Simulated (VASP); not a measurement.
# Pb (Fd-3m) in VASP: further runs

The runs below take Pb through single point, with PBE.

Program: VASP 6.6.1. These are calculated values, not measurements. Logs are shortened: lines on timing, memory, paths and dates and some standing lists are left out, and cuts for length are marked.

## Step 1: The cell of the first run

Symmetry: Fd-3m, No. 227, cubic system. Conventional cell: a = 5.820 Å, b = 5.820 Å, c = 5.820 Å, α = 90.00°, β = 90.00°, γ = 90.00°. Pb (site symmetry -43m) has 4 Pb at 2.52 Å within 3.3 Å.

This isn't the form of Pb at room conditions, which is fcc.

## Step 2: Single point, PBE

The input, INCAR:

```
SYSTEM = Pb
PREC     = Accurate       ! precision mode
ENCUT    = 520            ! plane-wave cutoff, eV
EDIFF    = 1E-7           ! SCF threshold, eV
ISMEAR   = -1             ! smearing method
SIGMA    = 0.05           ! smearing width, eV
LREAL    = .FALSE.        ! projectors in reciprocal space
LASPH    = .TRUE.         ! aspherical terms in the spheres
NELM     = 80             ! most SCF steps
ALGO     = Normal         ! electronic algorithm
ISIF     = 2              ! what is computed and relaxed
LWAVE    = .FALSE.        ! write WAVECAR
LCHARG   = .FALSE.        ! write CHGCAR
GGA      = PE             ! functional
NBANDS   = 21             ! bands
```

The input, KPOINTS:

```
Automatic mesh
0
G
  11 11 11
  0 0 0
```

The input, POSCAR:

```
Pb
1.0
    0.0000000000      2.9100879934      2.9100879934
    2.9100879934      0.0000000000      2.9100879934
    2.9100879934      2.9100879934      0.0000000000
Pb
2
Direct
    0.0000000000      0.0000000000      0.0000000000
    0.2500000000      0.2500000000      0.2500000000
```

Potentials or basis: VASP PAW PBE potentials, release 64 (Pb_d).

Run with:

```bash
> cat potpaw_PBE.64/Pb_d/POTCAR > POTCAR
> mpirun -np 1 vasp_std > vasp.out
```

OUTCAR:

```text
SYSTEM = Pb
   PREC = Accurate
   ENCUT = 520
   EDIFF = 1E-7
   ISMEAR = -1
   LREAL = .FALSE.
   LASPH = .TRUE.
   NELM = 80
   ISIF = 2
   GGA = PE

 ion  position               nearest neighbor table
   1  0.000  0.000  0.000-   2 2.52   2 2.52   2 2.52   2 2.52
   2  0.250  0.250  0.250-   1 2.52   1 2.52   1 2.52   1 2.52

  LATTYP: Found a face centered cubic cell.
 ALAT       =     5.8201759868

  Lattice vectors:

 A1 = (   0.0000000000,   2.9100879934,   2.9100879934)
 A2 = (   2.9100879934,   0.0000000000,   2.9100879934)
 A3 = (   2.9100879934,   2.9100879934,   0.0000000000)

Analysis of symmetry for initial positions (statically):
=====================================================================
 Subroutine PRICEL returns:
 Original cell was already a primitive cell.

 Routine SETGRP: Setting up the symmetry group for a
 face centered cubic supercell.

 Subroutine GETGRP returns: Found 48 space group operations
 (whereof 24 operations were pure point group operations)
 out of a pool of 48 trial point group operations.

The static configuration has the point symmetry T_d .
 The point group associated with its full space group is O_h .

Analysis of symmetry for dynamics (positions and initial velocities):
=====================================================================
 Subroutine PRICEL returns:
 Original cell was already a primitive cell.

 Routine SETGRP: Setting up the symmetry group for a
 face centered cubic supercell.

 Subroutine GETGRP returns: Found 48 space group operations
 (whereof 24 operations were pure point group operations)
 out of a pool of 48 trial point group operations.

The dynamic configuration has the point symmetry T_d .
 The point group associated with its full space group is O_h .

 Subroutine INISYM returns: Found 48 space group operations
 (whereof 24 operations are pure point group operations),
 and found     1 'primitive' translations

----------------------------------------------------------------------------------------

                                     Primitive cell

  volume of cell :      49.2888

  direct lattice vectors                    reciprocal lattice vectors
     0.000000000  2.910087993  2.910087993    -0.171816110  0.171816110  0.171816110
     2.910087993  0.000000000  2.910087993     0.171816110 -0.171816110  0.171816110
     2.910087993  2.910087993  0.000000000     0.171816110  0.171816110 -0.171816110

  length of vectors
     4.115485908  4.115485908  4.115485908     0.297594233  0.297594233  0.297594233

  position of ions in fractional coordinates (direct lattice)
     0.000000000  0.000000000  0.000000000
     0.250000000  0.250000000  0.250000000

  ion indices of the primitive-cell ions
   primitive index   ion index
                 1           1
                 2           2

----------------------------------------------------------------------------------------

 KPOINTS: Automatic mesh

Automatic generation of k-mesh.
 Grid dimensions read from file:
 generate k-points for:   11   11   11

 Generating k-lattice:

  Cartesian coordinates                     Fractional coordinates (reciprocal lattice)
    -0.015619646  0.015619646  0.015619646     0.090909091  0.000000000  0.000000000
     0.015619646 -0.015619646  0.015619646     0.000000000  0.090909091  0.000000000
     0.015619646  0.015619646 -0.015619646     0.000000000  0.000000000  0.090909091

  Length of vectors
     0.027054021  0.027054021  0.027054021

  Shift w.r.t. Gamma in fractional coordinates (k-lattice)
     0.000000000  0.000000000  0.000000000

 Subroutine IBZKPT returns following result:
 ===========================================

 Found     56 irreducible k-points:

 Following reciprocal coordinates:
            Coordinates               Weight
  0.000000  0.000000  0.000000      1.000000
  0.090909  0.000000  0.000000      8.000000
  0.181818  0.000000  0.000000      8.000000
  0.272727  0.000000  0.000000      8.000000
  0.363636  0.000000  0.000000      8.000000
  0.454545  0.000000  0.000000      8.000000
[... 16 lines left out ...]
 -0.272727  0.181818  0.000000     24.000000
 -0.181818  0.181818  0.000000     12.000000
 [... further k-points ...]
   k-points           NKPTS =     56   k-points in BZ     NKDIM =     56   number of bands    NBANDS=     21
   number of dos      NEDOS =    301   number of ions     NIONS =      2
   total plane-waves  NPLWV =  32768
   dimension x,y,z NGX =    32 NGY =   32 NGZ =   32
   dimension x,y,z NGXF=    64 NGYF=   64 NGZF=   64
   ions per type =               2
   NGX,Y,Z   is equivalent  to a cutoff of  12.93, 12.93, 12.93 a.u.
   NGXF,Y,Z  is equivalent  to a cutoff of  25.85, 25.85, 25.85 a.u.
 SYSTEM =  Pb
   PREC   = accura    normal or accurate (medium, high low for compatibility)
   ISTART =      0    job   : 0-new  1-cont  2-samecut
   ICHARG =      2    charge: 1-file 2-atom 10-const
   ISPIN  =      1    spin polarized calculation?
   LNONCOLLINEAR =      F non collinear calculations
   LSORBIT =      F    spin-orbit coupling
   LASPH  =      T    aspherical Exc in radial PAW
   ENCUT  =  520.0 eV  38.22 Ry    6.18 a.u.   7.65  7.65  7.65*2*pi/ulx,y,z
   NELM   =     80;   NELMIN=  2; NELMDL= -5     # of ELM steps
   EDIFF  = 0.1E-06   stopping-criterion for ELM
   LREAL  =      F    real-space projection
   EDIFFG = 0.1E-05   stopping-criterion for IOM
   NSW    =      0    number of steps for IOM
   IBRION =     -1    ionic relax: 0-MD 1-quasi-New 2-CG
   NFREE  =      0    steps in history (QN), initial steepest desc. (CG)
   ISIF   =      2    stress and relaxation
   ISYM   =      2    0-nonsym 1-usesym 2-fastsym
   POTIM  = 0.5000    time-step for ionic-motion
   TEBEG  =    0.0;   TEEND  =   0.0 temperature during run
   PSTRESS=    0.0 pullay stress
   NELECT =      28.0000    total number of electrons
   NUPDOWN=      -1.0000    fix difference up-down
   EMIN   =  10.00;   EMAX   =-10.00  energy-range for DOS
   EFERMI =   0.00;   METHOD = LEGACY
   ISMEAR =    -1;   SIGMA  =   0.05  broadening in eV -4-tet -1-fermi 0-gaus
   EFERMI_NEDOS =   21; number of points for ismear=-14 and -15
   IALGO  =     38    algorithm
   IMIX   =      4    mixing-type and parameters
     AMIX     =   0.40;   BMIX     =  1.00
     AMIX_MAG =   1.60;   BMIX_MAG =  1.00
  volume/ion in A,a.u.               =      24.64       166.31
  Fermi-wavevector in a.u.,A,eV,Ry     =   1.355849  2.562183 25.011958  1.838327
  Thomas-Fermi vector in A             =   2.482902
   LORBIT       =      0    0 simple, 1 ext, 2 COOP (PROOUT), +10 PAW based schemes
   GGA     = PE    functional components
   LHFCALC =     F    Hartree Fock is set to
   AEXX    =    0.0000 exact exchange contribution
   IVDW    =     0    specifies the selected vdW correction
   LEPSILON=     F    determine dielectric tensor
   LRPA    =     F    only Hartree local field effects (RPA)
 non-spin polarized calculation
  energy-cutoff  :      520.00
  volume of cell :       49.29
 maximum number of plane-waves:      1363
   NGX = 15   NGY = 15   NGZ = 15

 number of electron      28.0000001 magnetization

 Free energy of the ion-electron system (eV)
  ---------------------------------------------------
  ext. energy  EPLUGINS =         0.00000000
  ---------------------------------------------------
  free energy    TOTEN  =        -2.50875965 eV

  energy without entropy =       -2.50759171  energy(sigma->0) =       -2.50817568

 E-fermi :  10.7923     XC(G=0): -10.8276

 val. band max:       10.7828388790   @ k =   0.3636   0.3636   0.0000
 cond. band min:      10.8235848224   @ k =   0.4545   0.4545   0.0000
 fundamental gap:      0.0407459434
 Fermi energy:        10.7922572506

 k-point     1 :       0.0000    0.0000    0.0000
  band No.  band energies     occupation
      1      -8.8469      2.00000
      2      -8.8469      2.00000
      3      -8.8469      2.00000
      4      -8.6654      2.00000
      5      -8.6654      2.00000
      6      -7.3005      2.00000
[... 13 lines left out ...]
     20      18.2264      0.00000
     21      18.2264      0.00000

 k-point     2 :       0.0909    0.0000    0.0000
  band No.  band energies     occupation
      1      -8.8834      2.00000
      2      -8.8834      2.00000
      3      -8.8450      2.00000
      4      -8.6144      2.00000
      5      -8.6144      2.00000
      6      -7.3373      2.00000
[... 13 lines left out ...]
     20      17.8989      0.00000
     21      18.0524      0.00000

 k-point     3 :       0.1818    0.0000    0.0000
  band No.  band energies     occupation
      1      -8.9355      2.00000
      2      -8.9355      2.00000
      3      -8.8400      2.00000
      4      -8.5265      2.00000
      5      -8.5265      2.00000
      6      -7.4285      2.00000
[... 13 lines left out ...]
     20      17.9058      0.00000
     21      17.9058      0.00000

 k-point     4 :       0.2727    0.0000    0.0000
  band No.  band energies     occupation
      1      -8.9683      2.00000
      2      -8.9683      2.00000
      3      -8.8338      2.00000
      4      -8.4556      2.00000
      5      -8.4556      2.00000
      6      -7.5356      2.00000
[... 13 lines left out ...]
     20      18.2486      0.00000
     21      18.2486      0.00000

 k-point     5 :       0.3636    0.0000    0.0000
  band No.  band energies     occupation
      1      -8.9808      2.00000
      2      -8.9808      2.00000
      3      -8.8281      2.00000
      4      -8.4191      2.00000
      5      -8.4191      2.00000
      6      -7.6258      2.00000
[... 13 lines left out ...]
     20      19.0548      0.00000
     21      19.0548      0.00000

 k-point     6 :       0.4545    0.0000    0.0000
  band No.  band energies     occupation
      1      -8.9824      2.00000
      2      -8.9824      2.00000
      3      -8.8248      2.00000
      4      -8.4089      2.00000
      5      -8.4089      2.00000
      6      -7.6767      2.00000
[... 13 lines left out ...]
     20      19.8382      0.00000
     21      20.1561      0.00000

 k-point     7 :       0.0909    0.0909    0.0000
  band No.  band energies     occupation
      1      -8.9049      2.00000
      2      -8.8632      2.00000
      3      -8.8632      2.00000
      4      -8.6325      2.00000
      5      -8.5634      2.00000
      6      -7.4518      2.00000
[... 13 lines left out ...]
     20      17.1820      0.00000
     21      18.4866      0.00000
[... 291 lines left out ...]
      1      -9.0941      2.00000
      2      -8.9916      2.00000
      3      -8.7678      2.00000
      4      -8.3159      2.00000
      5      -8.2129      2.00000
      6      -7.9376      2.00000
[... 13 lines left out ...]
     20      20.5501      0.00000
     21      20.9900      0.00000

 k-point    21 :      -0.4545    0.1818    0.0000
  band No.  band energies     occupation
      1      -9.1089      2.00000
      2      -9.0173      2.00000
      3      -8.7088      2.00000
      4      -8.2699      2.00000
      5      -8.2554      2.00000
      6      -7.8979      2.00000
[... 13 lines left out ...]
     20      19.8616      0.00000
     21      19.9589      0.00000

 k-point    22 :      -0.3636    0.1818    0.0000
  band No.  band energies     occupation
      1      -9.0947      2.00000
      2      -9.0379      2.00000
      3      -8.6839      2.00000
      4      -8.3533      2.00000
      5      -8.2167      2.00000
      6      -7.8299      2.00000
[... 13 lines left out ...]
     20      18.8179      0.00000
     21      19.6230      0.00000

 k-point    23 :      -0.2727    0.1818    0.0000
  band No.  band energies     occupation
      1      -9.0517      2.00000
      2      -9.0447      2.00000
      3      -8.7113      2.00000
      4      -8.4265      2.00000
      5      -8.2337      2.00000
      6      -7.7422      2.00000
[... 13 lines left out ...]
     20      18.7096      0.00000
     21      20.9013      0.00000

 k-point    24 :      -0.1818    0.1818    0.0000
  band No.  band energies     occupation
      1      -9.0294      2.00000
      2      -8.9888      2.00000
      3      -8.7764      2.00000
      4      -8.4781      2.00000
      5      -8.3165      2.00000
      6      -7.6461      2.00000
[... 13 lines left out ...]
     20      18.5594      0.00000
     21      20.1104      0.00000

 [... further k-points ...]

------------------------ aborting loop because EDIFF is reached ----------------------------------------

  FORCE on cell =-STRESS in cart. coord.  units (eV):
  Direction    XX          YY          ZZ          XY          YZ          ZX
  --------------------------------------------------------------------------------------
  -------------------------------------------------------------------------------------
  Total       18.3928271     18.3928271     18.3928271     -0.0000000     -0.0000000     -0.0000000
  in kB      597.8754392    597.8754392    597.8754392     -0.0000000     -0.0000000     -0.0000000
  external PRESSURE =     597.8754392 kB  Pullay stress =       0.0000000 kB

 VOLUME and BASIS-vectors are now :
 -----------------------------------------------------------------------------
  energy-cutoff  :      520.00
  volume of cell :       49.29
      direct lattice vectors                 reciprocal lattice vectors
     0.000000000  2.910087993  2.910087993    -0.171816110  0.171816110  0.171816110
     2.910087993  0.000000000  2.910087993     0.171816110 -0.171816110  0.171816110
     2.910087993  2.910087993  0.000000000     0.171816110  0.171816110 -0.171816110

 POSITION                                       TOTAL-FORCE (eV/Angst)
 -----------------------------------------------------------------------------------
      0.00000      0.00000      0.00000        -0.000000      0.000000     -0.000000
      1.45504      1.45504      1.45504         0.000000     -0.000000      0.000000
 -----------------------------------------------------------------------------------
    total drift:                               -0.000000      0.000000      0.000000

  FREE ENERGIE OF THE ION-ELECTRON SYSTEM (eV)
  ---------------------------------------------------
  free  energy   TOTEN  =        -2.5087596511 eV

  energy  without entropy=       -2.5075917136  energy(sigma->0) =       -2.50817568
```

It took 65 s on 1 thread of Intel Xeon 6975P-C (Granite Rapids), shared host; peak memory 0.19 GiB.

Results:

```
Free energy            : -2.5088 eV
Pressure               : 59.8 GPa
Band gap on the k mesh : zero (bands 14 and 15 overlap by 1.03 eV)
```

Caveat: the cell stands under pressure; spin-orbit coupling is left out, which moves the levels of the heavy elements.

[end of part 1 of 2]

The gap in the log of VASP goes by the Fermi energy; the results here count the filled bands.